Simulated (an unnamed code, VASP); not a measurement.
## One calculation of MgO2, two programs

POSCAR

```
MgO2
1.0
    1.6689514567      0.9635695728      3.2144605649
   -1.6689514567      0.9635695728      3.2144605649
    0.0000000000     -1.9271391455      3.2144605649
Mg O
1 2
Direct
    0.0000000000      0.0000000000      0.0000000000
    0.4287860000      0.4287860000      0.4287860000
    0.5712140000      0.5712140000      0.5712140000
```

File INCAR.step1:

```
SYSTEM = MgO2
ALGO     = Normal         ! electronic algorithm
EDIFF    = 1E-5           ! SCF threshold, eV
ENCUT    = 920            ! plane-wave cutoff, eV
GGA      = PE             ! functional
GGA_COMPAT= .FALSE.      
ISMEAR   = 0              ! smearing method
LASPH    = .TRUE.         ! aspherical terms in the spheres
LCHARG   = .FALSE.        ! write CHGCAR
LREAL    = .FALSE.        ! projectors in reciprocal space
LWAVE    = .TRUE.         ! write WAVECAR
NBANDS   = 18             ! bands
NELM     = 120            ! most SCF steps
PREC     = Accurate       ! precision mode
SIGMA    = 0.05           ! smearing width, eV
```

File INCAR.step2:

```
SYSTEM = MgO2
ALGO     = Normal         ! electronic algorithm
EDIFF    = 1E-6           ! SCF threshold, eV
ENCUT    = 920            ! plane-wave cutoff, eV
GGA_COMPAT= .FALSE.      
ISIF     = 2              ! what is computed and relaxed
ISMEAR   = 0              ! smearing method
ISTART   = 1            
LASPH    = .TRUE.         ! aspherical terms in the spheres
LCHARG   = .FALSE.        ! write CHGCAR
LMIXTAU  = .TRUE.       
LREAL    = .FALSE.        ! projectors in reciprocal space
LWAVE    = .FALSE.        ! write WAVECAR
METAGGA  = R2SCAN         ! meta-GGA
NBANDS   = 18             ! bands
NELM     = 120            ! most SCF steps
PREC     = Accurate       ! precision mode
SIGMA    = 0.05           ! smearing width, eV
```

Contents of KPOINTS:

```
k-points
0
G
  12 12 12
  0 0 0
```

Input for the unnamed code:

```yaml
crystal:
  lattice:
    - [1.6689514567, 0.9635695728, 3.2144605649]
    - [-1.6689514567, 0.9635695728, 3.2144605649]
    - [0.0, -1.9271391455, 3.2144605649]
  atoms:
    - { symbol: Mg, position: [0.0, 0.0, 0.0] }
    - { symbol: O, position: [0.428786, 0.428786, 0.428786] }
    - { symbol: O, position: [0.571214, 0.571214, 0.571214] }
basis:
  ecutwfc: 500
kpoints:
  mp_grid: { grid: [12, 12, 12] }
hamiltonian:
  xc: r2scan
scf:
  occupations: { method: gaussian, width: 0.05 }
output:
  forces: true
  stress: true
  eigenvalues: true
```

Change from the starting cell: strain +0.040 along x and y, -0.080 along z, atoms carried along.

Alike in both runs: task single point; functional r2SCAN; k mesh 12 × 12 × 12; occupations gaussian, width 0.05 eV; no spin polarisation.

```csv
,VASP,unnamed code
version,VASP 6.6.1,unnamed code
potentials or method,"VASP PAW PBE potentials, release 64 (Mg_sv, O)","scalar-relativistic, plane waves, PAW"
plane-wave cutoff (eV),920,500
valence electrons in the cell,22,22
```

The unnamed code gave:

```
gap on the k mesh at the Fermi level (eV)                     : 3.33
least direct gap on the mesh (eV)                             : 3.62
pressure (GPa)                                                : 4.5
traceless stress, the component that is largest in VASP (GPa) : 35.82
rms of the force components (eV/Å)                            : 1.740
```

Problem. What did VASP give for the same quantities?

Solution. gap on the k mesh at the Fermi level (eV): 3.33; least direct gap on the mesh (eV): 3.63; pressure (GPa): 5.6; traceless stress, the component that is largest in VASP (GPa): 37.51; rms of the force components (eV/Å): 1.900.

VASP's potentials were made for PBE, not for r2SCAN. Atom by atom the forces differ by 0.160 eV/Å (rms over components).

Time and hardware:

- unnamed code: 21 s of wall time on 1 thread of an Intel Xeon at 2.5 GHz (Skylake/Cascade Lake), started by `dft run input.yaml --threads 1 --pin off --max-ram 2560MiB --backend cpu --events-out ev --progress --plain --runs-dir out`.

Each time is that of a single run on a shared host, so it is rough. A run may also have computed things that aren't shown. The unnamed code was a development build. These times show the scale of the cost.
